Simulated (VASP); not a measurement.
# BaTiO3 (Amm2) in VASP: single point with r2SCAN+U

Aim: the single point of BaTiO3 with r2SCAN+U.

Program: VASP 6.6.1. These are calculated values, not measurements. Logs are shortened: lines on timing, memory, paths and dates and some standing lists are left out, and cuts for length are marked.

### Step 1. The cell of the first run

It takes space group Amm2 (No. 38, orthorhombic). Conventional cell: a = 3.755 Å, b = 5.344 Å, c = 5.920 Å, α = 90.00°, β = 90.00°, γ = 90.00°. Within 3.6 Å of Ba (site symmetry mm2) lie 12 O at 2.67 to 3.07 Å and 8 Ti at 3.27 to 3.56 Å. Ti (site symmetry mm2) has 6 O at 1.88 to 2.10 Å within 2.5 Å. Within 2.5 Å of O (site symmetry m) lie 2 Ti at 1.89 to 2.10 Å. Within 2.5 Å of O (site symmetry mm2) lie 2 Ti at 1.88 Å.

### Step 2. Single point, r2SCAN+U

Contents of POSCAR:

```
BaTiO3
1.0
    3.7554880543      0.0000000000      0.0000000000
    0.0000000000      5.3436417224      0.0000000000
    0.0000000000      0.0000000000      5.9203582922
Ba Ti O
2 2 6
Direct
    0.0000000000      0.5000000000      0.5021169973
    0.0000000000      0.0000000000      0.0021169973
    0.5000000000      0.5000000000      0.0121210778
    0.5000000000      0.0000000000      0.5121210778
    0.5000000000      0.7475696854      0.2406937660
    0.5000000000      0.2524303146      0.2406937660
    0.0000000000      0.5000000000      0.9842743930
    0.5000000000      0.2475696854      0.7406937660
    0.5000000000      0.7524303146      0.7406937660
    0.0000000000      0.0000000000      0.4842743930
```

Contents of INCAR.step1:

```
ALGO = Normal ; EDIFF = 1E-4
ENCUT = 520 ; GGA = PE
ISMEAR = 0 ; LASPH = True
LCHARG = False ; LDAU = True
LDAUJ = 0 0 0 ; LDAUL = -1 2 -1
LDAUTYPE = 2 ; LDAUU = 0 4 0
LMAXMIX = 4 ; LREAL = False
LWAVE = True ; NBANDS = 51
NELM = 150 ; PREC = Accurate
SIGMA = 0.02
```

Contents of INCAR.step2:

```
ALGO = Normal ; EDIFF = 1E-6
ENCUT = 520 ; ISIF = 2
ISMEAR = 0 ; ISTART = 1
LASPH = True ; LCHARG = False
LDAU = True ; LDAUJ = 0 0 0
LDAUL = -1 2 -1 ; LDAUPRINT = 1
LDAUTYPE = 2 ; LDAUU = 0 4 0
LMAXMIX = 4 ; LMIXTAU = True
LREAL = False ; LWAVE = False
METAGGA = R2SCAN ; NBANDS = 51
NELM = 150 ; PREC = Accurate
SIGMA = 0.02
```

Contents of KPOINTS:

```
k-points
0
Gamma
  6 4 4
```

Potentials or basis: VASP PAW PBE potentials, release 64 (Ba_sv, Ti_sv, O).

On the command line:

```bash
$ cat potpaw_PBE.64/Ba_sv/POTCAR potpaw_PBE.64/Ti_sv/POTCAR potpaw_PBE.64/O/POTCAR > POTCAR
$ cp INCAR.step1 INCAR
$ mpirun -np 1 vasp_std > vasp.out
$ cp INCAR.step2 INCAR
$ mpirun -np 1 vasp_std > vasp.out
```

OUTCAR:

```text
EDIFF = 1E-6
   ENCUT = 520
   ISIF = 2
   ISMEAR = 0
   ISTART = 1
   LASPH = True
   LREAL = False
   METAGGA = R2SCAN
   NELM = 150
   PREC = Accurate

 ion  position               nearest neighbor table
   1  0.000  0.500  0.502-  10 2.67  10 2.67   8 2.71   9 2.71   8 2.71   9 2.71   5 2.77   6 2.77
                             5 2.77   6 2.77   7 2.85   7 3.07   4 3.27   4 3.27   4 3.27   4 3.27
   2  0.000  0.000  0.002-   7 2.67   7 2.67   5 2.71   6 2.71   5 2.71   6 2.71   9 2.77   8 2.77
                             8 2.77   9 2.77  10 2.85  10 3.07   3 3.27   3 3.27   3 3.27   3 3.27
   3  0.500  0.500  0.012-   7 1.88   7 1.88   5 1.89   6 1.89   9 2.10   8 2.10   2 3.27   2 3.27
                             2 3.27   2 3.27   1 3.46   1 3.46   1 3.56   1 3.56
   4  0.500  0.000  0.512-  10 1.88  10 1.88   8 1.89   9 1.89   5 2.10   6 2.10   1 3.27   1 3.27
                             1 3.27   1 3.27   2 3.46   2 3.46   2 3.56   2 3.56
   5  0.500  0.748  0.241-   3 1.89   4 2.10   2 2.71   2 2.71   1 2.77   1 2.77
   6  0.500  0.252  0.241-   3 1.89   4 2.10   2 2.71   2 2.71   1 2.77   1 2.77
   7  0.000  0.500  0.984-   3 1.88   3 1.88   2 2.67   2 2.67   1 2.85   1 3.07
   8  0.500  0.248  0.741-   4 1.89   3 2.10   1 2.71   1 2.71   2 2.77   2 2.77
   9  0.500  0.752  0.741-   4 1.89   3 2.10   1 2.71   1 2.71   2 2.77   2 2.77
  10  0.000  0.000  0.484-   4 1.88   4 1.88   1 2.67   1 2.67   2 2.85   2 3.07

  LATTYP: Found a simple orthorhombic cell.
 ALAT       =     3.7554880543
 B/A-ratio  =     1.4228887551
 C/A-ratio  =     1.5764550989

  Lattice vectors:

 A1 = (   3.7554880543,   0.0000000000,   0.0000000000)
 A2 = (   0.0000000000,   5.3436417224,   0.0000000000)
 A3 = (   0.0000000000,   0.0000000000,   5.9203582922)

Analysis of symmetry for initial positions (statically):
=====================================================================
 Subroutine PRICEL returns following result:

  LATTYP: Found a base centered orthorhombic cell.
 ALAT       =     5.3436417224
 B/A-ratio  =     1.1079257555
 C/A-ratio  =     0.7027956307

  Lattice vectors:

[... 244 lines left out ...]
  o =  0.0979  v =  0.0000  0.0000  0.0000  0.0000  0.0000  0.0000 -0.0000 -0.8574  0.0000 -0.5146      0.0000  0.0000  0.0000  0.0000  0.0000  0.0000  0.0000  0.0000  0.0000  0.0000
  o =  0.1080  v =  1.0000  0.0000  0.0000  0.0000  0.0000  0.0000  0.0000  0.0000  0.0000  0.0000      0.0000  0.0000  0.0000  0.0000  0.0000  0.0000  0.0000  0.0000  0.0000  0.0000
  o =  0.1080  v =  0.0000  0.0000  0.0000  0.0000  0.0000  1.0000  0.0000  0.0000  0.0000  0.0000      0.0000  0.0000  0.0000  0.0000  0.0000  0.0000  0.0000  0.0000  0.0000  0.0000
  o =  0.1086  v =  0.0000 -0.0000 -0.0000 -1.0000 -0.0000  0.0000  0.0000  0.0000  0.0000  0.0000      0.0000  0.0000  0.0000  0.0000  0.0000  0.0000  0.0000  0.0000  0.0000  0.0000
  o =  0.1086  v =  0.0000  0.0000  0.0000  0.0000  0.0000  0.0000 -0.0000 -0.0000 -1.0000 -0.0000      0.0000  0.0000  0.0000  0.0000  0.0000  0.0000  0.0000  0.0000  0.0000  0.0000
  o =  0.2413  v =  0.0000  1.0000 -0.0000 -0.0000  0.0000  0.0000  0.0000  0.0000  0.0000  0.0000      0.0000  0.0000  0.0000  0.0000  0.0000  0.0000  0.0000  0.0000  0.0000  0.0000
  o =  0.2413  v =  0.0000  0.0000  0.0000  0.0000  0.0000  0.0000  1.0000 -0.0000 -0.0000  0.0000      0.0000  0.0000  0.0000  0.0000  0.0000  0.0000  0.0000  0.0000  0.0000  0.0000
  o =  0.2695  v =  0.0000  0.0000  0.0000  0.0000  0.0000  0.0000 -0.0000 -0.5146 -0.0000  0.8574      0.0000  0.0000  0.0000  0.0000  0.0000  0.0000  0.0000  0.0000  0.0000  0.0000
  o =  0.2695  v =  0.0000 -0.0000 -0.5146 -0.0000  0.8574  0.0000  0.0000  0.0000  0.0000  0.0000      0.0000  0.0000  0.0000  0.0000  0.0000  0.0000  0.0000  0.0000  0.0000  0.0000

 number of electron      79.9999961 magnetization

 Free energy of the ion-electron system (eV)
  ---------------------------------------------------
  ext. energy  EPLUGINS =         0.00000000
  ---------------------------------------------------
  free energy    TOTEN  =      -141.67519098 eV

  energy without entropy =     -141.67519098  energy(sigma->0) =     -141.67519098

 E-fermi :   4.5173     XC(G=0): -12.3526

 val. band max:        4.4302228890   @ k =   0.5000   0.0000   0.0000
 cond. band min:       7.1004573006   @ k =   0.0000   0.0000   0.0000
 fundamental gap:      2.6702344116
 Fermi energy:         4.5172768798

 k-point     1 :       0.0000    0.0000    0.0000
  band No.  band energies     occupation
      1     -55.1273      2.00000
      2     -55.1251      2.00000
      3     -30.3969      2.00000
      4     -30.3491      2.00000
      5     -30.3269      2.00000
      6     -30.3230      2.00000
[... 1285 lines left out ...]
     50      12.9303      0.00000
     51      13.6207      0.00000

 [... further k-points ...]

------------------------ aborting loop because EDIFF is reached ----------------------------------------

  FORCE on cell =-STRESS in cart. coord.  units (eV):
  Direction    XX          YY          ZZ          XY          YZ          ZX
  --------------------------------------------------------------------------------------
  -------------------------------------------------------------------------------------
  Total       25.5188726     25.6186464      3.3283389      0.0000000      0.0000000      0.0000000
  in kB      344.1282761    345.4737504     44.8834696      0.0000000      0.0000000      0.0000000
  external PRESSURE =     244.8284987 kB  Pullay stress =       0.0000000 kB

 VOLUME and BASIS-vectors are now :
 -----------------------------------------------------------------------------
  energy-cutoff  :      520.00
  volume of cell :      118.81
      direct lattice vectors                 reciprocal lattice vectors
     3.755488054  0.000000000  0.000000000     0.266276975  0.000000000  0.000000000
     0.000000000  5.343641722  0.000000000     0.000000000  0.187138295  0.000000000
     0.000000000  0.000000000  5.920358292     0.000000000  0.000000000  0.168908696

 POSITION                                       TOTAL-FORCE (eV/Angst)
 -----------------------------------------------------------------------------------
      0.00000      2.67182      2.97271         0.000000      0.000000     -0.028505
      0.00000      0.00000      0.01253         0.000000      0.000000     -0.028505
      1.87774      2.67182      0.07176         0.000000      0.000000     -0.528849
      1.87774      0.00000      3.03194         0.000000      0.000000     -0.528849
      1.87774      3.99474      1.42499        -0.000000      0.247975      0.280533
      1.87774      1.34890      1.42499        -0.000000     -0.247975      0.280533
      0.00000      2.67182      5.82726        -0.000000      0.000000     -0.003711
      1.87774      1.32292      4.38517        -0.000000      0.247975      0.280533
      1.87774      4.02072      4.38517         0.000000     -0.247975      0.280533
      0.00000      0.00000      2.86708        -0.000000      0.000000     -0.003711
 -----------------------------------------------------------------------------------
    total drift:                                0.000000     -0.000000     -0.008092

  FREE ENERGIE OF THE ION-ELECTRON SYSTEM (eV)
  ---------------------------------------------------
  free  energy   TOTEN  =      -141.6751909820 eV

  energy  without entropy=     -141.6751909820  energy(sigma->0) =     -141.67519098
```

OSZICAR.step1:

```text
N       E                     dE             d eps       ncg     rms          rms(c)
DAV:   1     0.104277425820E+04    0.10428E+04   -0.40045E+04  3672   0.173E+03
DAV:   2     0.645611966308E+02   -0.97821E+03   -0.91143E+03  4037   0.502E+02
DAV:   3    -0.859896122991E+02   -0.15055E+03   -0.14784E+03  4899   0.190E+02
DAV:   4    -0.956061075588E+02   -0.96165E+01   -0.95950E+01  5464   0.448E+01
DAV:   5    -0.960281610682E+02   -0.42205E+00   -0.42180E+00  5125   0.810E+00    0.365E+01
DAV:   6    -0.716729658451E+02    0.24355E+02   -0.11177E+02  5433   0.797E+01    0.141E+01
DAV:   7    -0.728572802484E+02   -0.11843E+01   -0.17701E+01  5060   0.183E+01    0.905E+00
DAV:   8    -0.728120458427E+02    0.45234E-01   -0.23852E+00  5040   0.911E+00    0.225E+00
DAV:   9    -0.728266616092E+02   -0.14616E-01   -0.28902E-01  5289   0.346E+00    0.143E+00
DAV:  10    -0.728434147384E+02   -0.16753E-01   -0.18308E-01  4322   0.219E+00    0.888E-01
DAV:  11    -0.728347390483E+02    0.86757E-02   -0.36628E-02  5056   0.131E+00    0.214E-01
DAV:  12    -0.728347538963E+02   -0.14848E-04   -0.22411E-03  4618   0.383E-01    0.775E-02
DAV:  13    -0.728347401390E+02    0.13757E-04   -0.20604E-04  3065   0.948E-02
   1 F= -.72834740E+02 E0= -.72834740E+02  d E =-.140090E-30
```

It took 16 min on 1 thread of Intel Xeon 8259CL, shared host; peak memory 0.36 GiB.

What came out:

```
Free energy            : -141.6752 eV
Pressure               : 24.5 GPa
Largest force          : 0.529 eV/Å
Band gap on the k mesh : 2.67 eV
```

Forces on the atoms (eV/Å):
```
Ba   0.000  0.000 -0.029
Ba   0.000  0.000 -0.029
Ti   0.000  0.000 -0.529
Ti   0.000  0.000 -0.529
O    0.000  0.248  0.281
O    0.000 -0.248  0.281
O    0.000  0.000 -0.004
O    0.000  0.248  0.281
O    0.000 -0.248  0.281
O    0.000  0.000 -0.004
```

Stress tensor (GPa, compression positive):
```
34.41  0.00  0.00
 0.00 34.55  0.00
 0.00  0.00  4.49
```

Eigenvalues of the final occupation matrices:
```tsv
site	spin	trace	eigenvalues
site 3 d	1	0.83	0.10 0.11 0.11 0.24 0.27
site 3 d	2	0.83	0.10 0.11 0.11 0.24 0.27
site 4 d	1	0.83	0.10 0.11 0.11 0.24 0.27
site 4 d	2	0.83	0.10 0.11 0.11 0.24 0.27
```

Caveat: the stress differs along the axes, from 4 to 35 GPa; the PAW data sets were made with another functional, which shifts forces and pressure a little; spin-orbit coupling is left out, which moves the levels of the heavy elements. A k mesh can miss the band edges.
